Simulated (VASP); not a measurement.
# Rb4BaSe3 (Cmmm) in VASP: single point with PBE

Aim: the single point of Rb4BaSe3 with PBE.

Program: VASP 6.6.1. These are calculated values, not measurements. Logs are shortened: lines on timing, memory, paths and dates and some standing lists are left out, and cuts for length are marked.

**1. The cell of the first run**

It takes space group Cmmm (No. 65, orthorhombic). Conventional cell: a = 8.677 Å, b = 9.481 Å, c = 11.099 Å, α = 90.00°, β = 90.00°, γ = 90.00°. Rb (site symmetry 2) has 3 Se at 3.18 to 4.52 Å and 5 Rb at 4.34 to 4.74 Å and 2 Ba at 4.52 Å within 4.8 Å. Ba (site symmetry mmm) has 8 Se at 3.21 to 4.74 Å and 8 Rb at 4.52 Å within 4.8 Å. Se (site symmetry 2/m) has 2 Rb at 3.18 Å and 2 Ba at 3.21 Å and 4 Se at 3.21 to 4.34 Å within 4.4 Å. Se (site symmetry mmm) has 4 Se at 3.21 Å and 4 Ba at 4.34 to 4.74 Å and 8 Rb at 4.52 Å within 4.8 Å.

The cell was generated, and may not be a known phase.

**2. Single point, PBE**

The input, INCAR:

```
SYSTEM = Rb4BaSe3
PREC = Accurate
ENCUT = 500
EDIFF = 1E-6
ISMEAR = 0
SIGMA = 0.15
LREAL = .False.
LASPH = .True.
NELM = 120
ALGO = Normal
ISIF = 2
LWAVE = .False.
LCHARG = .False.
GGA = PE
NBANDS = 42
GGA_COMPAT = .False.
```

The input, KPOINTS:

```
regular mesh
0
Gamma
  3 3 1
  0 0 0
```

The input, POSCAR:

```
Rb4BaSe3
1.0
    4.3383583519     -4.7406579455      0.0000000000
    4.3383583519      4.7406579455      0.0000000000
    0.0000000000      0.0000000000     11.0988827930
Rb Ba Se
4 1 3
Direct
    0.5000000000      0.0000000000      0.2862940250
    0.0000000000      0.5000000000      0.7137059750
    0.5000000000      0.0000000000      0.7137059750
    0.0000000000      0.5000000000      0.2862940250
    0.5000000000      0.5000000000      0.0000000000
    0.5000000000      0.0000000000      0.0000000000
    0.0000000000      0.5000000000      0.0000000000
    0.0000000000      0.0000000000      0.0000000000
```

Potentials or basis: VASP PAW PBE potentials, release 64 (Rb_sv, Ba_sv, Se).

Run with:

```console
$ cat potpaw_PBE.64/Rb_sv/POTCAR potpaw_PBE.64/Ba_sv/POTCAR potpaw_PBE.64/Se/POTCAR > POTCAR
$ mpirun -np 1 vasp_std > vasp.out
```

OUTCAR:

```text
SYSTEM = Rb4BaSe3
   PREC = Accurate
   ENCUT = 500
   EDIFF = 1E-6
   ISMEAR = 0
   LREAL = .False.
   LASPH = .True.
   NELM = 120
   ISIF = 2
   GGA = PE

 ion  position               nearest neighbor table
   1  0.500  0.000  0.286-   6 3.18   4 4.34   4 4.34   5 4.52   5 4.52   4 4.74   4 4.74   3 4.74

   2  0.000  0.500  0.714-   7 3.18   3 4.34   3 4.34   5 4.52   5 4.52   3 4.74   3 4.74   4 4.74

   3  0.500  0.000  0.714-   6 3.18   2 4.34   2 4.34   5 4.52   5 4.52   2 4.74   2 4.74   1 4.74

   4  0.000  0.500  0.286-   7 3.18   1 4.34   1 4.34   5 4.52   5 4.52   1 4.74   1 4.74   2 4.74

   5  0.500  0.500  0.000-   6 3.21   7 3.21   6 3.21   7 3.21   1 4.52   2 4.52   1 4.52   3 4.52
                             3 4.52   2 4.52   4 4.52   4 4.52
   6  0.500  0.000  0.000-   1 3.18   3 3.18   5 3.21   5 3.21
   7  0.000  0.500  0.000-   2 3.18   4 3.18   5 3.21   5 3.21
   8  0.000  0.000  0.000-

  LATTYP: Found a base centered orthorhombic cell.
 ALAT       =     8.6767167038
 B/A-ratio  =     1.0927308353
 C/A-ratio  =     1.2791569867

  Lattice vectors:

 A1 = (   4.3383583519,  -4.7406579455,   0.0000000000)
 A2 = (   4.3383583519,   4.7406579455,   0.0000000000)
 A3 = (   0.0000000000,   0.0000000000,  11.0988827930)

Analysis of symmetry for initial positions (statically):
=====================================================================
 Subroutine PRICEL returns:
 Original cell was already a primitive cell.

 Routine SETGRP: Setting up the symmetry group for a
 base centered orthorhombic supercell.

 Subroutine GETGRP returns: Found  8 space group operations
 (whereof  8 operations were pure point group operations)
 out of a pool of  8 trial point group operations.

The static configuration has the point symmetry D_2h.

Analysis of symmetry for dynamics (positions and initial velocities):
=====================================================================
 Subroutine PRICEL returns:
 Original cell was already a primitive cell.

 Routine SETGRP: Setting up the symmetry group for a
 base centered orthorhombic supercell.

 Subroutine GETGRP returns: Found  8 space group operations
 (whereof  8 operations were pure point group operations)
 out of a pool of  8 trial point group operations.

The dynamic configuration has the point symmetry D_2h.

[... 90 lines left out ...]
   LREAL  =      F    real-space projection
   EDIFFG = 0.1E-04   stopping-criterion for IOM
   NSW    =      0    number of steps for IOM
   IBRION =     -1    ionic relax: 0-MD 1-quasi-New 2-CG
   NFREE  =      0    steps in history (QN), initial steepest desc. (CG)
   ISIF   =      2    stress and relaxation
   ISYM   =      2    0-nonsym 1-usesym 2-fastsym
   POTIM  = 0.5000    time-step for ionic-motion
   TEBEG  =    0.0;   TEEND  =   0.0 temperature during run
   PSTRESS=    0.0 pullay stress
   NELECT =      64.0000    total number of electrons
   NUPDOWN=      -1.0000    fix difference up-down
   EMIN   =  10.00;   EMAX   =-10.00  energy-range for DOS
   EFERMI =   0.00;   METHOD = LEGACY
   ISMEAR =     0;   SIGMA  =   0.15  broadening in eV -4-tet -1-fermi 0-gaus
   EFERMI_NEDOS =   21; number of points for ismear=-14 and -15
   IALGO  =     38    algorithm
   IMIX   =      4    mixing-type and parameters
     AMIX     =   0.40;   BMIX     =  1.00
     AMIX_MAG =   1.60;   BMIX_MAG =  1.00
  volume/ion in A,a.u.               =      57.07       385.11
  Fermi-wavevector in a.u.,A,eV,Ry     =   0.850440  1.607099  9.840391  0.723248
  Thomas-Fermi vector in A             =   1.966418
   LORBIT       =      0    0 simple, 1 ext, 2 COOP (PROOUT), +10 PAW based schemes
   GGA     = PE    functional components
   LHFCALC =     F    Hartree Fock is set to
   AEXX    =    0.0000 exact exchange contribution
   IVDW    =     0    specifies the selected vdW correction
   LEPSILON=     F    determine dielectric tensor
   LRPA    =     F    only Hartree local field effects (RPA)
 non-spin polarized calculation
 Gauss-broadening in eV      SIGMA  =   0.15
  energy-cutoff  :      500.00
  volume of cell :      456.53
 maximum number of plane-waves:     11599
   NGX = 23   NGY = 23   NGZ = 41

 number of electron      63.9999993 magnetization

 Free energy of the ion-electron system (eV)
  ---------------------------------------------------
  ext. energy  EPLUGINS =         0.00000000
  ---------------------------------------------------
  free energy    TOTEN  =       -20.08573610 eV

  energy without entropy =      -19.98336670  energy(sigma->0) =      -20.03455140

 E-fermi :   0.9036     XC(G=0):  -6.4122

 val. band max:        0.8859593351   @ k =   0.3333  -0.0000   0.0000
 cond. band min:       0.9091057284   @ k =   0.0000   0.0000   0.0000
 fundamental gap:      0.0231463933
 Fermi energy:         0.9036230287

 k-point     1 :       0.0000    0.0000    0.0000
  band No.  band energies     occupation
      1     -27.8809      2.00000
      2     -27.8789      2.00000
      3     -27.8675      2.00000
      4     -27.8658      2.00000
      5     -27.5895      2.00000
      6     -13.0588      2.00000
[... 169 lines left out ...]
     41       3.3528      0.00000
     42       3.4969      0.00000

------------------------ aborting loop because EDIFF is reached ----------------------------------------

  FORCE on cell =-STRESS in cart. coord.  units (eV):
  Direction    XX          YY          ZZ          XY          YZ          ZX
  --------------------------------------------------------------------------------------
  -------------------------------------------------------------------------------------
  Total        0.7707968      0.2257279      0.4502413     -0.0000000      0.0000000      0.0000000
  in kB        2.7050618      0.7921776      1.5800928     -0.0000000      0.0000000      0.0000000
  external PRESSURE =       1.6924441 kB  Pullay stress =       0.0000000 kB

 VOLUME and BASIS-vectors are now :
 -----------------------------------------------------------------------------
  energy-cutoff  :      500.00
  volume of cell :      456.53
      direct lattice vectors                 reciprocal lattice vectors
     4.338358352 -4.740657945  0.000000000     0.115250968 -0.105470592  0.000000000
     4.338358352  4.740657945  0.000000000     0.115250968  0.105470592  0.000000000
     0.000000000  0.000000000 11.098882793     0.000000000  0.000000000  0.090099159

 POSITION                                       TOTAL-FORCE (eV/Angst)
 -----------------------------------------------------------------------------------
      2.16918     -2.37033      3.17754         0.000000     -0.000000      0.063099
      2.16918      2.37033      7.92134         0.000000     -0.000000     -0.063099
      2.16918     -2.37033      7.92134        -0.000000     -0.000000     -0.063099
      2.16918      2.37033      3.17754         0.000000      0.000000      0.063099
      4.33836      0.00000      0.00000         0.000000     -0.000000      0.000000
      2.16918     -2.37033      0.00000         0.000000     -0.000000      0.000000
      2.16918      2.37033      0.00000         0.000000     -0.000000      0.000000
      0.00000      0.00000      0.00000         0.000000     -0.000000      0.000000
 -----------------------------------------------------------------------------------
    total drift:                                0.000000      0.000000      0.000000

  FREE ENERGIE OF THE ION-ELECTRON SYSTEM (eV)
  ---------------------------------------------------
  free  energy   TOTEN  =       -20.0857360978 eV

  energy  without entropy=      -19.9833667028  energy(sigma->0) =      -20.03455140
```

OSZICAR:

```text
N       E                     dE             d eps       ncg     rms          rms(c)
DAV:   1     0.476602376356E+03    0.47660E+03   -0.24426E+04   336   0.118E+03
DAV:   2     0.284514196731E+02   -0.44815E+03   -0.43742E+03   488   0.247E+02
DAV:   3    -0.236363618797E+02   -0.52088E+02   -0.51367E+02   440   0.831E+01
DAV:   4    -0.253880931380E+02   -0.17517E+01   -0.17348E+01   488   0.159E+01
DAV:   5    -0.254778863361E+02   -0.89793E-01   -0.89701E-01   504   0.267E+00    0.795E+00
DAV:   6    -0.208257097623E+02    0.46522E+01   -0.78378E+00   388   0.725E+00    0.515E+00
DAV:   7    -0.202842595062E+02    0.54145E+00   -0.16604E+00   432   0.377E+00    0.293E+00
DAV:   8    -0.200890142697E+02    0.19525E+00   -0.46941E-01   440   0.211E+00    0.113E+00
DAV:   9    -0.200840547564E+02    0.49595E-02   -0.10268E-01   430   0.862E-01    0.419E-01
DAV:  10    -0.200889598984E+02   -0.49051E-02   -0.18392E-02   438   0.485E-01    0.388E-01
DAV:  11    -0.200864874028E+02    0.24725E-02   -0.72702E-03   406   0.283E-01    0.167E-01
DAV:  12    -0.200856329444E+02    0.85446E-03   -0.12888E-03   422   0.119E-01    0.670E-02
DAV:  13    -0.200857280323E+02   -0.95088E-04   -0.57415E-04   440   0.748E-02    0.228E-02
DAV:  14    -0.200857325975E+02   -0.45652E-05   -0.31516E-05   406   0.202E-02    0.137E-02
DAV:  15    -0.200857377483E+02   -0.51507E-05   -0.12396E-05   376   0.120E-02    0.899E-03
DAV:  16    -0.200857358825E+02    0.18658E-05   -0.31989E-06   318   0.620E-03    0.351E-03
DAV:  17    -0.200857360978E+02   -0.21534E-06   -0.10585E-06   276   0.345E-03
   1 F= -.20085736E+02 E0= -.20034551E+02  d E =-.102369E+00
```

stdout:

```text
POSCAR found type information on POSCAR RbBaSe
 POSCAR found :  3 types and       8 ions
 scaLAPACK will be used
 LDA part: xc-table for (Slater+PW92), standard interpolation
 POSCAR, INCAR and KPOINTS ok, starting setup
 FFT: planning ... GRIDC
 FFT: planning ... GRID_SOFT
 FFT: planning ... GRID
 WAVECAR not read
 entering main loop
```

It took 2.3 min on 1 thread of Intel Xeon (Emerald Rapids), shared host; peak memory 0.48 GiB.

What came out:

* Free energy: -20.0857 eV
* Pressure: 0.2 GPa
* Largest force: 0.063 eV/Å
* Band gap on the k mesh: zero (bands 32 and 33 overlap by 0.07 eV)

Forces in eV/Å, atoms in the order of the input:
```
Rb   0.000  0.000  0.063
Rb   0.000  0.000 -0.063
Rb   0.000  0.000 -0.063
Rb   0.000  0.000  0.063
Ba   0.000  0.000  0.000
Se   0.000  0.000  0.000
Se   0.000  0.000  0.000
Se   0.000  0.000  0.000
```

Stress tensor (GPa, compression positive):
```
0.27 0.00 0.00
0.00 0.08 0.00
0.00 0.00 0.16
```

Levels at points of the mesh, in eV from the Fermi level:
| k point | band 30 | band 31 | band 32 | band 33 | band 34 | band 35 |
| --- | --- | --- | --- | --- | --- | --- |
| (0.00, 0.00, 0.00) | -1.28 | -0.80 | 0.01 | 0.41 | 1.39 | 1.45 |

Caveat: the k points lie up to 0.57 Å⁻¹ apart; semilocal functionals underestimate gaps, and a narrow one can read as zero; spin-orbit coupling is left out, which moves the levels of the heavy elements.

The gap in the log of VASP goes by the Fermi energy; the results here count the filled bands.